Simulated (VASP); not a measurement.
# CoSi2 (Cm) in VASP: a series of runs

CoSi2 is run at these levels: PBE; tasks: single point.

Everything below comes from runs of VASP 6.6.1. Logs are shortened: lines on timing, memory, paths and dates and some standing lists are left out, and cuts for length are marked.

## (1) The cell of the first run

Symmetry: Cm, No. 8, monoclinic system. The conventional cell has a = 5.360 Å, b = 5.360 Å, c = 3.790 Å, α = 90.00°, β = 135.00°, γ = 90.00°. Within 2.9 Å of Co (site symmetry m) lie 8 Si at 2.20 to 2.45 Å. Si (site symmetry 1) has 4 Co at 2.20 to 2.45 Å and 6 Si at 2.35 to 3.01 Å within 3.1 Å.

## (2) Single point, PBE (atoms displaced along a vibrational mode)

Input file INCAR:

```
  PREC = Accurate
  ENCUT = 520
  EDIFF = 1E-6
  ISMEAR = 0
  SIGMA = 0.15
  LREAL = F
  LASPH = T
  NELM = 100
  ALGO = Normal
  ISIF = 2
  LWAVE = F
  LCHARG = F
  GGA = PE
  NBANDS = 16
```

Input file KPOINTS:

```
regular mesh
0
Gamma
  12 12 12
```

Input file POSCAR:

```
CoSi2
1.0
    0.0000000000      2.6801763726      2.6801763726
    2.6801763726      0.0000000000      2.6801763726
    2.6801763726      2.6801763726      0.0000000000
Co Si
1 2
Direct
   -0.0051919909      0.0051919909     -0.0051919909
    0.2860424041      0.2139575959      0.2248524012
    0.7248524012      0.7751475988      0.7860424041
```

Potentials or basis: VASP PAW PBE potentials, release 64 (Co, Si).

The run is started by

```
cat potpaw_PBE.64/Co/POTCAR potpaw_PBE.64/Si/POTCAR > POTCAR
mpirun -np 1 vasp_std > vasp.out
```

OUTCAR:

```text
PREC = Accurate
   ENCUT = 520
   EDIFF = 1E-6
   ISMEAR = 0
   LREAL = F
   LASPH = T
   NELM = 100
   ISIF = 2
   GGA = PE

 ion  position               nearest neighbor table
   1  0.995  0.005  0.995-   3 2.20   2 2.20   3 2.27   2 2.27   2 2.39   3 2.39   2 2.45   3 2.45

   2  0.286  0.214  0.225-   1 2.20   1 2.27   3 2.35   1 2.39   1 2.45   3 2.70   3 2.70   3 2.70
                             3 2.70   3 3.01
   3  0.725  0.775  0.786-   1 2.20   1 2.27   2 2.35   1 2.39   1 2.45   2 2.70   2 2.70   2 2.70
                             2 2.70   2 3.01

  LATTYP: Found a face centered cubic cell.
 ALAT       =     5.3603527452

  Lattice vectors:

 A1 = (   0.0000000000,   2.6801763726,   2.6801763726)
 A2 = (   2.6801763726,   0.0000000000,   2.6801763726)
 A3 = (   2.6801763726,   2.6801763726,   0.0000000000)

Analysis of symmetry for initial positions (statically):
=====================================================================
 Subroutine PRICEL returns:
 Original cell was already a primitive cell.

 Routine SETGRP: Setting up the symmetry group for a
 face centered cubic supercell.

 Subroutine GETGRP returns: Found  2 space group operations
 (whereof  2 operations were pure point group operations)
 out of a pool of 48 trial point group operations.

The static configuration has the point symmetry C_1h.

Analysis of symmetry for dynamics (positions and initial velocities):
=====================================================================
 Subroutine PRICEL returns:
 Original cell was already a primitive cell.

 Routine SETGRP: Setting up the symmetry group for a
 face centered cubic supercell.

 Subroutine GETGRP returns: Found  2 space group operations
 (whereof  2 operations were pure point group operations)
 out of a pool of 48 trial point group operations.

The dynamic configuration has the point symmetry C_1h.

 Subroutine INISYM returns: Found  2 space group operations
 (whereof  2 operations are pure point group operations),
 and found     1 'primitive' translations

----------------------------------------------------------------------------------------

                                     Primitive cell

  volume of cell :      38.5053

  direct lattice vectors                    reciprocal lattice vectors
     0.000000000  2.680176373  2.680176373    -0.186554887  0.186554887  0.186554887
     2.680176373  0.000000000  2.680176373     0.186554887 -0.186554887  0.186554887
[... 88 lines left out ...]
   LREAL  =      F    real-space projection
   EDIFFG = 0.1E-04   stopping-criterion for IOM
   NSW    =      0    number of steps for IOM
   IBRION =     -1    ionic relax: 0-MD 1-quasi-New 2-CG
   NFREE  =      0    steps in history (QN), initial steepest desc. (CG)
   ISIF   =      2    stress and relaxation
   ISYM   =      2    0-nonsym 1-usesym 2-fastsym
   POTIM  = 0.5000    time-step for ionic-motion
   TEBEG  =    0.0;   TEEND  =   0.0 temperature during run
   PSTRESS=    0.0 pullay stress
   NELECT =      17.0000    total number of electrons
   NUPDOWN=      -1.0000    fix difference up-down
   EMIN   =  10.00;   EMAX   =-10.00  energy-range for DOS
   EFERMI =   0.00;   METHOD = LEGACY
   ISMEAR =     0;   SIGMA  =   0.15  broadening in eV -4-tet -1-fermi 0-gaus
   EFERMI_NEDOS =   21; number of points for ismear=-14 and -15
   IALGO  =     38    algorithm
   IMIX   =      4    mixing-type and parameters
     AMIX     =   0.40;   BMIX     =  1.00
     AMIX_MAG =   1.60;   BMIX_MAG =  1.00
  volume/ion in A,a.u.               =      12.84        86.62
  Fermi-wavevector in a.u.,A,eV,Ry     =   1.246573  2.355682 21.142700  1.553945
  Thomas-Fermi vector in A             =   2.380744
   LORBIT       =      0    0 simple, 1 ext, 2 COOP (PROOUT), +10 PAW based schemes
   GGA     = PE    functional components
   LHFCALC =     F    Hartree Fock is set to
   AEXX    =    0.0000 exact exchange contribution
   IVDW    =     0    specifies the selected vdW correction
   LEPSILON=     F    determine dielectric tensor
   LRPA    =     F    only Hartree local field effects (RPA)
 non-spin polarized calculation
 Gauss-broadening in eV      SIGMA  =   0.15
  energy-cutoff  :      520.00
  volume of cell :       38.51
 maximum number of plane-waves:      1056
   NGX = 15   NGY = 15   NGZ = 15

 number of electron      17.0000000 magnetization

 Free energy of the ion-electron system (eV)
  ---------------------------------------------------
  ext. energy  EPLUGINS =         0.00000000
  ---------------------------------------------------
  free energy    TOTEN  =       -18.95617199 eV

  energy without entropy =      -18.94536283  energy(sigma->0) =      -18.95076741

 E-fermi :  10.1097     XC(G=0): -11.7187

 val. band max:       10.0967187427   @ k =   0.3333   0.5000   0.2500
 cond. band min:      10.1274981175   @ k =   0.1667   0.1667   0.0000
 fundamental gap:      0.0307793748
 Fermi energy:        10.1097319903

 k-point     1 :       0.0000    0.0000    0.0000
  band No.  band energies     occupation
      1      -3.1381      2.00000
      2       5.7275      2.00000
      3       5.8509      2.00000
      4       6.2384      2.00000
      5       8.0996      2.00000
      6       8.2673      2.00000
[... 433 lines left out ...]
      3       6.0125      2.00000
      4       6.1040      2.00000
      5       7.9559      2.00000
      6       8.1655      2.00000
[... 8 lines left out ...]
     15      17.3870      0.00000
     16      17.8564      0.00000

 [... further k-points ...]

------------------------ aborting loop because EDIFF is reached ----------------------------------------

  FORCE on cell =-STRESS in cart. coord.  units (eV):
  Direction    XX          YY          ZZ          XY          YZ          ZX
  --------------------------------------------------------------------------------------
  -------------------------------------------------------------------------------------
  Total        2.0659739      0.5858832      0.6291303      0.0000000      2.8841963      0.0000000
  in kB       85.9637405     24.3781943     26.1776755      0.0000000    120.0094053      0.0000000
  external PRESSURE =      45.5065368 kB  Pullay stress =       0.0000000 kB

 VOLUME and BASIS-vectors are now :
 -----------------------------------------------------------------------------
  energy-cutoff  :      520.00
  volume of cell :       38.51
      direct lattice vectors                 reciprocal lattice vectors
     0.000000000  2.680176373  2.680176373    -0.186554887  0.186554887  0.186554887
     2.680176373  0.000000000  2.680176373     0.186554887 -0.186554887  0.186554887
     2.680176373  2.680176373  0.000000000     0.186554887  0.186554887 -0.186554887

 POSITION                                       TOTAL-FORCE (eV/Angst)
 -----------------------------------------------------------------------------------
      2.68018      5.33252      2.68018         0.000000      0.720908      0.397340
      1.17609      1.36929      1.34009         2.210171     -0.360454     -0.198670
      4.18426      4.04946      4.02026        -2.210171     -0.360454     -0.198670
 -----------------------------------------------------------------------------------
    total drift:                                0.000000     -0.000152      0.000004

  FREE ENERGIE OF THE ION-ELECTRON SYSTEM (eV)
  ---------------------------------------------------
  free  energy   TOTEN  =       -18.9561719918 eV

  energy  without entropy=      -18.9453628322  energy(sigma->0) =      -18.95076741
```

OSZICAR:

```text
N       E                     dE             d eps       ncg     rms          rms(c)
DAV:   1     0.609516052545E+02    0.60952E+02   -0.67847E+03 15272   0.101E+03
DAV:   2    -0.172260372382E+02   -0.78178E+02   -0.69795E+02 17128   0.202E+02
DAV:   3    -0.203482242663E+02   -0.31222E+01   -0.30664E+01 19912   0.450E+01
DAV:   4    -0.204031865692E+02   -0.54962E-01   -0.54930E-01 18448   0.569E+00
DAV:   5    -0.204048814834E+02   -0.16949E-02   -0.16948E-02 20368   0.104E+00    0.146E+01
DAV:   6    -0.240018696367E+02   -0.35970E+01   -0.23369E+01 16096   0.102E+02    0.177E+01
DAV:   7    -0.189912470504E+02    0.50106E+01   -0.10736E+01 19136   0.810E+01    0.341E+00
DAV:   8    -0.189899949945E+02    0.12521E-02   -0.77747E-01 19104   0.593E+00    0.197E+00
DAV:   9    -0.189562442070E+02    0.33751E-01   -0.93160E-02 18864   0.578E+00    0.487E-01
DAV:  10    -0.189561851207E+02    0.59086E-04   -0.62542E-03 22456   0.112E+00    0.125E-01
DAV:  11    -0.189561478668E+02    0.37254E-04   -0.66981E-04 20768   0.451E-01    0.439E-02
DAV:  12    -0.189561701136E+02   -0.22247E-04   -0.57959E-05 17976   0.636E-02    0.118E-02
DAV:  13    -0.189561717287E+02   -0.16150E-05   -0.85676E-06 21040   0.459E-02    0.613E-03
DAV:  14    -0.189561719918E+02   -0.26315E-06   -0.11471E-06 13984   0.107E-02
   1 F= -.18956172E+02 E0= -.18950767E+02  d E =-.108092E-01
```

stdout:

```text
POSCAR found type information on POSCAR CoSi
 POSCAR found :  2 types and       3 ions
 scaLAPACK will be used
 LDA part: xc-table for (Slater+PW92), standard interpolation
 POSCAR, INCAR and KPOINTS ok, starting setup
 FFT: planning ... GRIDC
 FFT: planning ... GRID_SOFT
 FFT: planning ... GRID
 WAVECAR not read
 entering main loop
```

It took 3.4 min on 1 thread of Intel Xeon Platinum 8259CL at 2.50GHz (Skylake/Cascade Lake), shared host; peak memory 0.38 GiB.

Results:

| Property | Result |
| --- | --- |
| Free energy | -18.9562 eV |
| Pressure | 4.6 GPa |
| Largest force | 2.248 eV/Å |
| Band gap on the k mesh | zero (an odd number of electrons rules out a gap without spin polarisation) |

Forces on the atoms (eV/Å):
```
Co   0.000  0.721  0.397
Si   2.210 -0.360 -0.199
Si  -2.210 -0.360 -0.199
```

Stress tensor (GPa, compression positive):
```
 8.60  0.00  0.00
 0.00  2.44 12.00
 0.00 12.00  2.62
```

Caveat: the cell differs from its parent crystal (atoms displaced along a vibrational mode); the cell stands under pressure; the run has no spin polarisation; forces of over 1 eV/Å act on the atoms, so gaps and moduli don't describe the material at rest. Spin polarisation is off, so any magnetic state and its effect on volume and gap are missing.

## (3) Single point, PBE (atoms displaced along a vibrational mode)

Input file INCAR:

```
SYSTEM = CoSi2
ALGO = Normal
EDIFF = 1E-7
ENCUT = 520
GGA = PE
ISIF = 2
ISMEAR = 0
LASPH = .TRUE.
LCHARG = .FALSE.
LREAL = .FALSE.
LWAVE = .FALSE.
NBANDS = 16
NELM = 80
PREC = Accurate
SIGMA = 0.15
```

Input file KPOINTS:

```
k-points
0
G
  12 12 12
  0 0 0
```

Input file POSCAR:

```
CoSi2
1.0
    0.0000000000      2.6801763726      2.6801763726
    2.6801763726      0.0000000000      2.6801763726
    2.6801763726      2.6801763726      0.0000000000
Co Si
1 2
Direct
   -0.0051919909      0.0051919909     -0.0051919909
    0.2783936538      0.2216063462      0.2325011516
    0.7325011516      0.7674988484      0.7783936538
```

Potentials or basis: VASP PAW PBE potentials, release 64 (Co, Si).

The run is started by

```
cat potpaw_PBE.64/Co/POTCAR potpaw_PBE.64/Si/POTCAR > POTCAR
mpirun -np 1 vasp_std > vasp.out
```

It took 3.7 min on 1 thread of Intel Xeon Platinum 8259CL at 2.50GHz (Skylake/Cascade Lake), shared host; peak memory 0.39 GiB.

Results (log left out):

| Property | Result |
| --- | --- |
| Free energy | -19.1071 eV |
| Pressure | 2.5 GPa |
| Largest force | 1.547 eV/Å |
| Band gap on the k mesh | zero (an odd number of electrons rules out a gap without spin polarisation) |

Forces in eV/Å, atoms in the order of the input:
```
Co   0.000  0.692  0.297
Si   1.500 -0.346 -0.148
Si  -1.500 -0.346 -0.148
```

Stress tensor (GPa, compression positive):
```
4.70 0.00 0.00
0.00 1.38 9.01
0.00 9.01 1.54
```

Levels at points of the mesh, in eV from the Fermi level:
| k point | band 7 | band 8 | band 9 | band 10 | band 11 | band 12 |
| --- | --- | --- | --- | --- | --- | --- |
| (0.00, 0.00, 0.00) | 0.67 | 2.62 | 3.13 | 3.27 | 3.45 | 3.50 |
| (0.50, 0.00, 0.00) | -1.66 | -1.26 | -0.17 | 2.77 | 3.18 | 3.86 |
| (0.00, 0.50, 0.00) | -1.49 | -0.82 | 0.35 | 2.28 | 2.93 | 3.65 |
| (0.50, 0.50, 0.00) | -1.99 | -1.67 | -1.33 | 1.51 | 2.78 | 8.54 |
| (0.00, 0.50, 0.50) | -1.90 | -1.79 | -1.40 | 1.47 | 2.90 | 8.61 |
| (0.50, 0.00, 0.50) | -1.97 | -1.66 | -1.34 | 1.51 | 2.78 | 8.55 |

Caveat: the cell differs from its parent crystal (atoms displaced along a vibrational mode); the run has no spin polarisation; forces of over 1 eV/Å act on the atoms, so gaps and moduli don't describe the material at rest.
